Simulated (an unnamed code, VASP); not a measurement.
## One calculation of Mg2Ge2N, two programs

```
CELL_PARAMETERS angstrom
3.00157 0.00000 0.00000
-1.50079 2.59944 0.00000
0.00000 0.00000 7.00228
ATOMIC_POSITIONS crystal
Mg 0.33333 0.66667 0.00000
Mg 0.66667 0.33333 0.00000
Ge 0.33333 0.66667 0.50000
Ge 0.66667 0.33333 0.50000
N 0.00000 0.00000 0.00000
```

Alike in both runs: task relaxation of cell and atoms; functional PBE; k mesh 6 × 6 × 4; occupations gaussian, width 0.1 eV; no spin polarisation.

|  | VASP | unnamed code |
| --- | --- | --- |
| version | VASP 6.6.1 | unnamed code |
| potentials or method | VASP PAW PBE potentials, release 64 (Mg_sv, Ge_d, N) | scalar-relativistic, plane waves, PAW |
| plane-wave cutoff (eV) | 840 | 420 |
| valence electrons in the cell | 53 | 53 |

The unnamed code gave:

* gap on the k mesh at the Fermi level, each at its own relaxed structure (eV): none
* relaxed volume (Å³/atom): 18.09
* relaxed length of the cell vector where the two differ most in proportion (Å): 4.188

Problem. Estimate VASP's values.

Solution. gap on the k mesh at the Fermi level, each at its own relaxed structure (eV): none; relaxed volume (Å³/atom): 17.54; relaxed length of the cell vector where the two differ most in proportion (Å): 4.111.

A gap of «none» marks a metal or a gap that the smearing closes.

The k mesh is coarse, so the values compare programs but aren't converged. Noted on VASP's run: the volume moved by over 15 %.

Cost of the runs:

|  | VASP | unnamed code |
| --- | --- | --- |
| wall time | not given | 61 s |
| run on | 1 core | 1 thread |
| processor | Intel Xeon Platinum 8375C (Ice Lake) | Intel Xeon at 2.7 GHz |
| launch command | `mpirun -np 1 vasp_std > vasp.out` | `dft run input.yaml --threads 1 --pin off --max-ram 2560MiB --backend cpu --events-out ev --progress --plain --runs-dir out` |

Each run was timed once on a host shared with other jobs, which can slow it. The unnamed code's time covers its whole relaxation, of 15 steps. The unnamed code was a development build.
